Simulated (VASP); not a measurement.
# CoSn (P6/mmm) in VASP: notebook, part 2 of 2

VASP 6.6.1.

### Step 3. Single point, PBE

This run uses another cell than the first one, of 17.13 Å³/atom.

INCAR

```
SYSTEM = CoSn
PREC     = Accurate       ! precision mode
ENCUT    = 520            ! plane-wave cutoff, eV
EDIFF    = 1E-6           ! SCF threshold, eV
ISMEAR   = 0              ! smearing method
SIGMA    = 0.1            ! smearing width, eV
LREAL    = .FALSE.        ! projectors in reciprocal space
LASPH    = .TRUE.         ! aspherical terms in the spheres
NELM     = 80             ! most SCF steps
ALGO     = Fast           ! electronic algorithm
ISIF     = 2              ! what is computed and relaxed
LWAVE    = .FALSE.        ! write WAVECAR
LCHARG   = .FALSE.        ! write CHGCAR
GGA      = PE             ! functional
NBANDS   = 44             ! bands
```

KPOINTS

```
regular mesh
0
G
  9 9 8
  0 0 0
```

POSCAR

```
CoSn
1.0
    5.2958497581      0.0000000000      0.0000000000
   -2.6479248791      4.5863404251      0.0000000000
    0.0000000000      0.0000000000      4.2304283843
Co Sn
3 3
Direct
    0.0000000000      0.5000000000      0.0000000000
    0.5000000000      0.5000000000      0.0000000000
    0.5000000000      0.0000000000      0.0000000000
    0.6666666667      0.3333333333      0.5000000000
    0.3333333333      0.6666666667      0.5000000000
    0.0000000000      0.0000000000      0.0000000000
```

Potentials or basis: VASP PAW PBE potentials, release 64 (Co, Sn_d).

Launch:

```bash
$ cat potpaw_PBE.64/Co/POTCAR potpaw_PBE.64/Sn_d/POTCAR > POTCAR
$ mpirun -np 1 vasp_std > vasp.out
```

OUTCAR:

```text
SYSTEM = CoSn
   PREC = Accurate
   ENCUT = 520
   EDIFF = 1E-6
   ISMEAR = 0
   LREAL = .FALSE.
   LASPH = .TRUE.
   NELM = 80
   ISIF = 2
   GGA = PE

 ion  position               nearest neighbor table
   1  0.000  0.500  0.000-   4 2.61   5 2.61   4 2.61   5 2.61   3 2.65   3 2.65   6 2.65   6 2.65
                             2 2.65   2 2.65
   2  0.500  0.500  0.000-   4 2.61   5 2.61   4 2.61   5 2.61   6 2.65   6 2.65   3 2.65   3 2.65
                             1 2.65   1 2.65
   3  0.500  0.000  0.000-   4 2.61   5 2.61   4 2.61   5 2.61   1 2.65   1 2.65   2 2.65   2 2.65
                             6 2.65   6 2.65
   4  0.667  0.333  0.500-   3 2.61   3 2.61   1 2.61   1 2.61   2 2.61   2 2.61   5 3.06   5 3.06
                             5 3.06   6 3.72   6 3.72   6 3.72   6 3.72   6 3.72   6 3.72
[... 1342 lines left out ...]
  Total       -0.0171181     -0.0171181     -0.0857610      0.0000000      0.0000000     -0.0000000
  in kB       -0.2669198     -0.2669198     -1.3372545      0.0000000      0.0000000     -0.0000000
  external PRESSURE =      -0.6236980 kB  Pullay stress =       0.0000000 kB

 VOLUME and BASIS-vectors are now :
 -----------------------------------------------------------------------------
  energy-cutoff  :      520.00
  volume of cell :      102.75
      direct lattice vectors                 reciprocal lattice vectors
     5.295849758  0.000000000  0.000000000     0.188827109  0.109019382  0.000000000
    -2.647924879  4.586340425  0.000000000     0.000000000  0.218038765  0.000000000
     0.000000000  0.000000000  4.230428384     0.000000000  0.000000000  0.236382680

 POSITION                                       TOTAL-FORCE (eV/Angst)
 -----------------------------------------------------------------------------------
     -1.32396      2.29317      0.00000        -0.000000      0.000000      0.000000
      1.32396      2.29317      0.00000        -0.000000      0.000000      0.000000
      2.64792      0.00000      0.00000        -0.000000      0.000000      0.000000
      2.64792      1.52878      2.11521        -0.000000     -0.000000      0.000000
     -0.00000      3.05756      2.11521         0.000000      0.000000     -0.000000
      0.00000      0.00000      0.00000        -0.000000      0.000000      0.000000
 -----------------------------------------------------------------------------------
    total drift:                               -0.000000      0.000000     -0.000000

  FREE ENERGIE OF THE ION-ELECTRON SYSTEM (eV)
  ---------------------------------------------------
  free  energy   TOTEN  =       -33.2599478601 eV

  energy  without entropy=      -33.2474739318  energy(sigma->0) =      -33.25371090
```

OSZICAR:

```text
N       E                     dE             d eps       ncg     rms          rms(c)
DAV:   1     0.691936331645E+03    0.69194E+03   -0.31207E+04  5352   0.248E+03
DAV:   2     0.727121071290E+02   -0.61922E+03   -0.60084E+03  5280   0.602E+02
DAV:   3    -0.302194897451E+02   -0.10293E+03   -0.99778E+02  5396   0.223E+02
DAV:   4    -0.356393834655E+02   -0.54199E+01   -0.53749E+01  5960   0.571E+01
DAV:   5    -0.358047850289E+02   -0.16540E+00   -0.16533E+00  7144   0.916E+00    0.144E+01
RMM:   6    -0.375402902265E+02   -0.17355E+01   -0.28436E+01  5648   0.358E+01    0.159E+01
RMM:   7    -0.335367801171E+02    0.40035E+01   -0.87298E+00  5658   0.219E+01    0.444E+00
RMM:   8    -0.332554856555E+02    0.28129E+00   -0.79212E-01  6027   0.484E+00    0.777E-01
RMM:   9    -0.332584717020E+02   -0.29860E-02   -0.14151E-01  7476   0.212E+00    0.275E-01
RMM:  10    -0.332595404350E+02   -0.10687E-02   -0.27461E-02  8186   0.893E-01    0.163E-01
RMM:  11    -0.332597653453E+02   -0.22491E-03   -0.49112E-03  8376   0.446E-01    0.938E-02
RMM:  12    -0.332599119469E+02   -0.14660E-03   -0.14321E-03  9150   0.187E-01    0.319E-02
RMM:  13    -0.332599426946E+02   -0.30748E-04   -0.26693E-04  9378   0.746E-02    0.156E-02
RMM:  14    -0.332599453621E+02   -0.26675E-05   -0.50457E-05  7688   0.414E-02    0.704E-03
RMM:  15    -0.332599473302E+02   -0.19681E-05   -0.21033E-05  7412   0.227E-02    0.341E-03
RMM:  16    -0.332599478601E+02   -0.52990E-06   -0.59612E-06  4587   0.130E-02
   1 F= -.33259948E+02 E0= -.33253711E+02  d E =-.124739E-01
```

stdout:

```text
POSCAR found type information on POSCAR CoSn
 POSCAR found :  2 types and       6 ions
 scaLAPACK will be used
 LDA part: xc-table for (Slater+PW92), standard interpolation
 POSCAR, INCAR and KPOINTS ok, starting setup
 FFT: planning ... GRIDC
 FFT: planning ... GRID_SOFT
 FFT: planning ... GRID
 WAVECAR not read
 entering main loop
WARNING in EDDRMM: call to ZHEGV failed, returncode =   8  4     41
WARNING in EDDRMM: call to ZHEGV failed, returncode =   6  3     37
WARNING in EDDRMM: call to ZHEGV failed, returncode =   6  3     41
```

Wall time 9.4 min (1 thread of Intel Xeon 8259CL, shared host); peak memory 0.36 GiB.

Results:

| Quantity | Value |
| --- | --- |
| Free energy | -33.2599 eV |
| Pressure | -0.1 GPa |
| Band gap on the k mesh | zero (an odd number of electrons rules out a gap without spin polarisation) |

Stress tensor (GPa, compression positive):
```
-0.03  0.00  0.00
 0.00 -0.03  0.00
 0.00  0.00 -0.13
```

Caveat: spin-orbit coupling is left out, which moves the levels of the heavy elements; the run has no spin polarisation.

### Step 4. Single point, PBE

This run uses another cell than the first one, of 17.13 Å³/atom.

INCAR

```
  PREC = Accurate
  ENCUT = 520
  EDIFF = 1E-7
  ISMEAR = 0
  SIGMA = 0.1
  LREAL = False
  LASPH = True
  NELM = 100
  ALGO = Fast
  ISIF = 2
  LWAVE = False
  LCHARG = False
  GGA = PE
  NBANDS = 44
```

KPOINTS

```
regular mesh
0
Gamma
  9 9 8
```

POSCAR is that of step 3.

Launch:

```bash
$ cat potpaw_PBE.64/Co/POTCAR potpaw_PBE.64/Sn_d/POTCAR > POTCAR
$ mpirun -np 1 vasp_std > vasp.out
```

It took 9.7 min on 1 thread of Intel Xeon 8259CL, shared host; peak memory 0.37 GiB.

Results (log left out):

```
Free energy            : -33.2599 eV
Pressure               : -0.1 GPa
Band gap on the k mesh : zero (an odd number of electrons rules out a gap without spin polarisation)
```

Stress tensor (GPa, compression positive):
```
-0.03  0.00  0.00
 0.00 -0.03  0.00
 0.00  0.00 -0.13
```

Levels at points of the mesh, in eV from the Fermi level:
```tsv
k point	band 31	band 32	band 33	band 34	band 35	band 36	band 37	band 38
(0.00, 0.00, 0.00)	-0.41	-0.41	-0.38	-0.38	0.52	0.60	1.36	1.36
(0.00, 0.00, 0.50)	-0.90	-0.48	-0.47	-0.47	-0.37	-0.37	-0.11	0.52
```

Caveat: spin-orbit coupling is left out, which moves the levels of the heavy elements; the run has no spin polarisation. Spin polarisation is off, so any magnetic state and its effect on volume and gap are missing.

### Step 5. Relaxation of cell and atoms, PBE

INCAR

```
  ALGO = Fast
  EDIFF = 1E-6
  EDIFFG = -0.002
  ENCUT = 600
  GGA = PE
  IBRION = 2
  ISIF = 3
  ISMEAR = 0
  LASPH = True
  LCHARG = False
  LREAL = False
  LWAVE = False
  NELM = 80
  NSW = 100
  PREC = Accurate
  SIGMA = 0.1
```

KPOINTS

```
k-points
0
Gamma
  9 9 8
```

POSCAR

```
CoSn
1.0
    5.2460399276      0.0000000000      0.0000000000
   -2.6230199638      4.5432038466      0.0000000000
    0.0000000000      0.0000000000      4.1875903000
Co Sn
3 3
Direct
    0.0000000000      0.5000000000      0.0000000000
    0.5000000000      0.5000000000      0.0000000000
    0.5000000000      0.0000000000      0.0000000000
    0.6666666700      0.3333333300      0.5000000000
    0.3333333300      0.6666666700      0.5000000000
    0.0000000000      0.0000000000      0.0000000000
```

Launch:

```bash
$ cat potpaw_PBE.64/Co/POTCAR potpaw_PBE.64/Sn_d/POTCAR > POTCAR
$ mpirun -np 1 vasp_std > vasp.out
```

Run time: 46 min. Hardware: 1 thread of Intel Xeon 8259CL, shared host; peak memory 0.43 GiB.

The run converged. Its results:

- Free energy: -33.2587 eV
- Relaxed volume: 17.11 Å³/atom
- Relaxed cell: a = 5.295 Å, b = 5.295 Å, c = 4.228 Å, α = 90.00°, β = 90.00°, γ = 120.00°
- Space group after relaxing (to 0.1 Å): P6/mmm (No. 191)
- Energy gained by relaxing: 5.7 meV/atom
- Ionic steps: 13
- Pressure after relaxing: 0.0 GPa
- Band gap on the k mesh: zero (an odd number of electrons rules out a gap without spin polarisation)

The path:
```
step  energy change (eV)  largest force (eV/Å)  pressure (GPa)  volume (Å³)
   1              0.0000                0.0000            3.91        99.81
   2              0.0006                0.0000           -3.67       105.78
   3             -0.0343                0.0000           -0.07       102.74
   4             -0.0343                0.0000            0.04       102.68
   5             -0.0343                0.0000            0.00       102.68
   6             -0.0343                0.0000            0.03       102.69
   7             -0.0343                0.0000           -0.11       102.69
   8             -0.0343                0.0000            0.08       102.69
   9             -0.0343                0.0000           -0.03       102.69
  10             -0.0343                0.0000            0.02       102.69
  11             -0.0343                0.0000            0.01       102.69
  12             -0.0343                0.0000           -0.03       102.69
  13             -0.0343                0.0000            0.01       102.69
```

Final structure:
```
CELL_PARAMETERS angstrom
5.29542 0.00000 0.00000
-2.64771 4.58597 0.00000
0.00000 0.00000 4.22848
ATOMIC_POSITIONS crystal
Co 0.00000 0.50000 0.00000
Co 0.50000 0.50000 0.00000
Co 0.50000 0.00000 0.00000
Sn 0.66667 0.33333 0.50000
Sn 0.33333 0.66667 0.50000
Sn 0.00000 0.00000 0.00000
```

Levels at points of the mesh, in eV from the Fermi level:
| k point | band 31 | band 32 | band 33 | band 34 | band 35 | band 36 | band 37 | band 38 |
| --- | --- | --- | --- | --- | --- | --- | --- | --- |
| (0.00, 0.00, 0.00) | -0.41 | -0.41 | -0.39 | -0.39 | 0.52 | 0.60 | 1.36 | 1.36 |
| (0.00, 0.00, 0.50) | -0.90 | -0.48 | -0.47 | -0.47 | -0.38 | -0.38 | -0.11 | 0.52 |

Caveat: spin-orbit coupling is left out, which moves the levels of the heavy elements; the run has no spin polarisation.

### Step 6. Overview

```csv
task,cell,k mesh,cutoff (eV),gap on the mesh (eV),pressure (GPa)
single point,"a = 5.246, b = 5.246, c = 4.188 Å, angles 90.0, 90.0, 120.0°, 6 atoms",6 × 6 × 4,520,none,4.0
single point,"a = 5.296, b = 5.296, c = 4.230 Å, angles 90.0, 90.0, 120.0°, 6 atoms",9 × 9 × 8,520,none,-0.1
relaxation of cell and atoms,"relaxed from a = 5.246, b = 5.246, c = 4.188 Å, angles 90.0, 90.0, 120.0°, 6 atoms",9 × 9 × 8,600,none,0.0
```

Alike in all rows: level PBE; potentials or basis VASP PAW PBE potentials, release 64 (Co, Sn_d); no spin polarisation; smearing gaussian 0.1 eV.

Caveats: some runs use coarse meshes; spin-orbit coupling is left out, which moves the levels of the heavy elements; the run has no spin polarisation.

Absolute energies hang on the potentials; compare differences alone.
